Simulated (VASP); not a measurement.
# AlN (P6_3mc) in VASP: further runs

The runs below take AlN through single point, relaxation of cell and atoms, with PBE.

Program: VASP 6.6.1. These are calculated values, not measurements. Logs are shortened: lines on timing, memory, paths and dates and some standing lists are left out, and cuts for length are marked.

## 1. The cell of the first run

Symmetry: P6_3mc, No. 186, hexagonal system. The conventional cell has a = 3.130 Å, b = 3.130 Å, c = 5.019 Å, α = 90.00°, β = 90.00°, γ = 120.00°. Al (site symmetry 3m) has 4 N at 1.90 to 1.91 Å within 2.5 Å. N (site symmetry 3m) has 4 Al at 1.90 to 1.91 Å within 2.5 Å.

## 2. Single point, PBE

INCAR reads:

```
ALGO = Normal
EDIFF = 1E-7
ENCUT = 520
GGA = PE
ISIF = 2
ISMEAR = 0
LASPH = True
LCHARG = False
LREAL = False
LWAVE = False
NBANDS = 16
NELM = 80
PREC = Accurate
SIGMA = 0.1
```

KPOINTS reads:

```
k-points
0
Gamma
  6 6 4
```

POSCAR reads:

```
AlN
1.0
    3.1300797684      0.0000000000      0.0000000000
   -1.5650398842      2.7107285953      0.0000000000
    0.0000000000      0.0000000000      5.0192267341
Al N
2 2
Direct
    0.3333333333      0.6666666667     -0.0031472876
    0.6666666667      0.3333333333      0.4968527124
    0.3333333333      0.6666666667      0.3781472876
    0.6666666667      0.3333333333      0.8781472876
```

Potentials or basis: VASP PAW PBE potentials, release 64 (Al, N).

Command:

```bash
$ cat potpaw_PBE.64/Al/POTCAR potpaw_PBE.64/N/POTCAR > POTCAR
$ mpirun -np 1 vasp_std > vasp.out
```

OUTCAR:

```text
EDIFF = 1E-7
   ENCUT = 520
   GGA = PE
   ISIF = 2
   ISMEAR = 0
   LASPH = True
   LREAL = False
   NELM = 80
   PREC = Accurate

 ion  position               nearest neighbor table
   1  0.333  0.667  0.997-   4 1.90   4 1.90   4 1.90   3 1.91   2 3.09   2 3.09   2 3.09   2 3.09
                             2 3.09   2 3.09
   2  0.667  0.333  0.497-   3 1.90   3 1.90   3 1.90   4 1.91   1 3.09   1 3.09   1 3.09   1 3.09
                             1 3.09   1 3.09
   3  0.333  0.667  0.378-   2 1.90   2 1.90   2 1.90   1 1.91
   4  0.667  0.333  0.878-   1 1.90   1 1.90   1 1.90   2 1.91

  LATTYP: Found a hexagonal cell.
 ALAT       =     3.1300797684
 C/A-ratio  =     1.6035459495

  Lattice vectors:

 A1 = (   3.1300797684,   0.0000000000,   0.0000000000)
 A2 = (  -1.5650398842,   2.7107285953,   0.0000000000)
 A3 = (   0.0000000000,   0.0000000000,   5.0192267341)

Analysis of symmetry for initial positions (statically):
=====================================================================
 Subroutine PRICEL returns:
 Original cell was already a primitive cell.

 Routine SETGRP: Setting up the symmetry group for a
 hexagonal supercell.

 Subroutine GETGRP returns: Found 12 space group operations
 (whereof  6 operations were pure point group operations)
 out of a pool of 24 trial point group operations.

The static configuration has the point symmetry C_3v.
 The point group associated with its full space group is C_6v.

Analysis of symmetry for dynamics (positions and initial velocities):
=====================================================================
 Subroutine PRICEL returns:
 Original cell was already a primitive cell.

 Routine SETGRP: Setting up the symmetry group for a
 hexagonal supercell.

 Subroutine GETGRP returns: Found 12 space group operations
 (whereof  6 operations were pure point group operations)
 out of a pool of 24 trial point group operations.

The dynamic configuration has the point symmetry C_3v.
 The point group associated with its full space group is C_6v.

 Subroutine INISYM returns: Found 12 space group operations
 (whereof  6 operations are pure point group operations),
 and found     1 'primitive' translations

----------------------------------------------------------------------------------------

                                     Primitive cell

  volume of cell :      42.5871

  direct lattice vectors                    reciprocal lattice vectors
     3.130079768  0.000000000  0.000000000     0.319480676  0.184452254  0.000000000
    -1.565039884  2.710728595  0.000000000     0.000000000  0.368904508  0.000000000
     0.000000000  0.000000000  5.019226734     0.000000000  0.000000000  0.199233877

  length of vectors
     3.130079768  3.130079768  5.019226734     0.368904508  0.368904508  0.199233877

  position of ions in fractional coordinates (direct lattice)
     0.333333333  0.666666667  0.996852712
     0.666666667  0.333333333  0.496852712
     0.333333333  0.666666667  0.378147288
     0.666666667  0.333333333  0.878147288

  ion indices of the primitive-cell ions
   primitive index   ion index
                 1           1
                 2           2
                 3           3
                 4           4

----------------------------------------------------------------------------------------

 KPOINTS: k-points

Automatic generation of k-mesh.
 Grid dimensions read from file:
 generate k-points for:    6    6    4

 Generating k-lattice:

  Cartesian coordinates                     Fractional coordinates (reciprocal lattice)
     0.053246779  0.030742042  0.000000000     0.166666667  0.000000000  0.000000000
     0.000000000  0.061484085  0.000000000     0.000000000  0.166666667  0.000000000
     0.000000000  0.000000000  0.049808469     0.000000000  0.000000000  0.250000000

  Length of vectors
     0.061484085  0.061484085  0.049808469

  Shift w.r.t. Gamma in fractional coordinates (k-lattice)
     0.000000000  0.000000000  0.000000000

 Subroutine IBZKPT returns following result:
 ===========================================

 Found     21 irreducible k-points:

 Following reciprocal coordinates:
            Coordinates               Weight
  0.000000  0.000000  0.000000      1.000000
  0.166667  0.000000  0.000000      6.000000
  0.333333  0.000000  0.000000      6.000000
  0.500000  0.000000  0.000000      3.000000
  0.166667  0.166667  0.000000      6.000000
  0.333333  0.166667  0.000000     12.000000
[... 13 lines left out ...]
  0.333333  0.166667  0.500000     12.000000
  0.333333  0.333333  0.500000      2.000000
   k-points           NKPTS =     21   k-points in BZ     NKDIM =     21   number of bands    NBANDS=     16
   number of dos      NEDOS =    301   number of ions     NIONS =      4
   total plane-waves  NPLWV =  23040
   dimension x,y,z NGX =    24 NGY =   24 NGZ =   40
   dimension x,y,z NGXF=    48 NGYF=   48 NGZF=   80
   ions per type =               2   2
   NGX,Y,Z   is equivalent  to a cutoff of  12.75, 12.75, 13.25 a.u.
   NGXF,Y,Z  is equivalent  to a cutoff of  25.49, 25.49, 26.50 a.u.
 SYSTEM =  unknown system
   PREC   = accura    normal or accurate (medium, high low for compatibility)
   ISTART =      0    job   : 0-new  1-cont  2-samecut
   ICHARG =      2    charge: 1-file 2-atom 10-const
   ISPIN  =      1    spin polarized calculation?
   LNONCOLLINEAR =      F non collinear calculations
   LSORBIT =      F    spin-orbit coupling
   LASPH  =      T    aspherical Exc in radial PAW
   ENCUT  =  520.0 eV  38.22 Ry    6.18 a.u.   5.82  5.82  9.33*2*pi/ulx,y,z
   NELM   =     80;   NELMIN=  2; NELMDL= -5     # of ELM steps
   EDIFF  = 0.1E-06   stopping-criterion for ELM
   LREAL  =      F    real-space projection
   EDIFFG = 0.1E-05   stopping-criterion for IOM
   NSW    =      0    number of steps for IOM
   IBRION =     -1    ionic relax: 0-MD 1-quasi-New 2-CG
   NFREE  =      0    steps in history (QN), initial steepest desc. (CG)
   ISIF   =      2    stress and relaxation
   ISYM   =      2    0-nonsym 1-usesym 2-fastsym
   POTIM  = 0.5000    time-step for ionic-motion
   TEBEG  =    0.0;   TEEND  =   0.0 temperature during run
   PSTRESS=    0.0 pullay stress
   NELECT =      16.0000    total number of electrons
   NUPDOWN=      -1.0000    fix difference up-down
   EMIN   =  10.00;   EMAX   =-10.00  energy-range for DOS
   EFERMI =   0.00;   METHOD = LEGACY
   ISMEAR =     0;   SIGMA  =   0.10  broadening in eV -4-tet -1-fermi 0-gaus
   EFERMI_NEDOS =   21; number of points for ismear=-14 and -15
   IALGO  =     38    algorithm
   IMIX   =      4    mixing-type and parameters
     AMIX     =   0.40;   BMIX     =  1.00
     AMIX_MAG =   1.60;   BMIX_MAG =  1.00
  volume/ion in A,a.u.               =      10.65        71.85
  Fermi-wavevector in a.u.,A,eV,Ry     =   1.181287  2.232309 18.986098  1.395439
  Thomas-Fermi vector in A             =   2.317563
   LORBIT       =      0    0 simple, 1 ext, 2 COOP (PROOUT), +10 PAW based schemes
   GGA     = PE    functional components
   LHFCALC =     F    Hartree Fock is set to
   AEXX    =    0.0000 exact exchange contribution
   IVDW    =     0    specifies the selected vdW correction
   LEPSILON=     F    determine dielectric tensor
   LRPA    =     F    only Hartree local field effects (RPA)
 non-spin polarized calculation
 Gauss-broadening in eV      SIGMA  =   0.10
  energy-cutoff  :      520.00
  volume of cell :       42.59
 maximum number of plane-waves:      1170
 NGX is ok and might be reduce to    24
   NGX = 11   NGY = 11   NGZ = 19

 number of electron      15.9999999 magnetization

 Free energy of the ion-electron system (eV)
  ---------------------------------------------------
  ext. energy  EPLUGINS =         0.00000000
  ---------------------------------------------------
  free energy    TOTEN  =       -29.77910159 eV

  energy without entropy =      -29.77910159  energy(sigma->0) =      -29.77910159

 E-fermi :   6.4669     XC(G=0): -10.8261

 val. band max:        5.9589644144   @ k =   0.0000   0.0000   0.0000
 cond. band min:      10.0048018830   @ k =   0.0000   0.0000   0.0000
 fundamental gap:      4.0458374686
 Fermi energy:         6.4668891577

 k-point     1 :       0.0000    0.0000    0.0000
  band No.  band energies     occupation
      1      -9.1030      2.00000
      2      -7.0215      2.00000
      3       0.0563      2.00000
      4       5.1213      2.00000
      5       5.1213      2.00000
      6       5.7632      2.00000
[... 8 lines left out ...]
     15      18.9301      0.00000
     16      18.9301      0.00000

 k-point     2 :       0.1667    0.0000    0.0000
  band No.  band energies     occupation
      1      -8.7640      2.00000
      2      -6.8383      2.00000
      3       0.4662      2.00000
      4       3.7171      2.00000
      5       4.4753      2.00000
      6       4.7363      2.00000
[... 8 lines left out ...]
     15      18.1901      0.00000
     16      18.6461      0.00000

 k-point     3 :       0.3333    0.0000    0.0000
  band No.  band energies     occupation
      1      -7.8911      2.00000
      2      -6.5129      2.00000
      3       1.5084      2.00000
      4       1.6148      2.00000
      5       2.6733      2.00000
      6       4.1549      2.00000
[... 8 lines left out ...]
     15      17.8593      0.00000
     16      20.1803      0.00000

 k-point     4 :       0.5000    0.0000    0.0000
  band No.  band energies     occupation
      1      -7.1894      2.00000
      2      -6.5149      2.00000
      3       0.5892      2.00000
      4       1.8423      2.00000
      5       2.6678      2.00000
      6       3.9122      2.00000
[... 8 lines left out ...]
     15      18.6437      0.00000
     16      20.8590      0.00000
[... 267 lines left out ...]
 k-point    19 :       0.1667    0.1667    0.5000
  band No.  band energies     occupation
      1      -7.4508      2.00000
      2      -7.4508      2.00000
      3       1.7983      2.00000
      4       1.7983      2.00000
      5       4.1666      2.00000
      6       4.1666      2.00000
[... 8 lines left out ...]
     15      18.7477      0.00000
     16      18.7477      0.00000

 k-point    20 :       0.3333    0.1667    0.5000
  band No.  band energies     occupation
      1      -6.8470      2.00000
      2      -6.8470      2.00000
      3       0.8778      2.00000
      4       0.8778      2.00000
      5       3.3852      2.00000
      6       3.3852      2.00000
[... 8 lines left out ...]
     15      19.2524      0.00000
     16      19.2524      0.00000

 k-point    21 :       0.3333    0.3333    0.5000
  band No.  band energies     occupation
      1      -6.6293      2.00000
      2      -6.6293      2.00000
      3       1.1864      2.00000
      4       1.1864      2.00000
      5       2.1782      2.00000
      6       2.1782      2.00000
[... 8 lines left out ...]
     15      19.6778      0.00000
     16      19.6778      0.00000

------------------------ aborting loop because EDIFF is reached ----------------------------------------

  FORCE on cell =-STRESS in cart. coord.  units (eV):
  Direction    XX          YY          ZZ          XY          YZ          ZX
  --------------------------------------------------------------------------------------
  -------------------------------------------------------------------------------------
  Total       -0.0841040     -0.0841040     -0.0644701      0.0000000     -0.0000000      0.0000000
  in kB       -3.1640902     -3.1640902     -2.4254416      0.0000000     -0.0000000      0.0000000
  external PRESSURE =      -2.9178740 kB  Pullay stress =       0.0000000 kB

 VOLUME and BASIS-vectors are now :
 -----------------------------------------------------------------------------
  energy-cutoff  :      520.00
  volume of cell :       42.59
      direct lattice vectors                 reciprocal lattice vectors
     3.130079768  0.000000000  0.000000000     0.319480676  0.184452254  0.000000000
    -1.565039884  2.710728595  0.000000000     0.000000000  0.368904508  0.000000000
     0.000000000  0.000000000  5.019226734     0.000000000  0.000000000  0.199233877

 POSITION                                       TOTAL-FORCE (eV/Angst)
 -----------------------------------------------------------------------------------
     -0.00000      1.80715      5.00343        -0.000000     -0.000000     -0.012032
      1.56504      0.90358      2.49382        -0.000000      0.000000     -0.012032
     -0.00000      1.80715      1.89801         0.000000      0.000000      0.012032
      1.56504      0.90358      4.40762        -0.000000     -0.000000      0.012032
 -----------------------------------------------------------------------------------
    total drift:                               -0.000000     -0.000000      0.000606

  FREE ENERGIE OF THE ION-ELECTRON SYSTEM (eV)
  ---------------------------------------------------
  free  energy   TOTEN  =       -29.7791015923 eV

  energy  without entropy=      -29.7791015923  energy(sigma->0) =      -29.77910159
```

It took 28 s on 1 thread of Intel Xeon 8259CL, shared host; peak memory 0.12 GiB.

Results:

```yaml
Free_energy: -29.7791 eV
Pressure: -0.3 GPa
Largest_force: 0.012 eV/Å
Band_gap_on_the_k_mesh: 4.05 eV, direct
```

Forces on the atoms (eV/Å):
```
Al   0.000  0.000 -0.012
Al   0.000  0.000 -0.012
N    0.000  0.000  0.012
N    0.000  0.000  0.012
```

Levels at points of the mesh, in eV from the valence-band top:
```
           k point  band 6  band 7  band 8  band 9  band 10  band 11
(0.00, 0.00, 0.00)   -0.20   -0.20    0.00    4.05     6.51    10.46
(0.50, 0.00, 0.00)   -2.05   -1.74   -0.68    5.76     5.76     8.03
(0.00, 0.00, 0.50)   -0.53   -0.53   -0.53    6.31     6.31    10.17
(0.50, 0.00, 0.50)   -1.43   -1.34   -1.34    5.25     5.25     9.15
```

PBE gaps usually lie below the measured ones, often by a third to a half.

(Continued in part 2 of 2.)
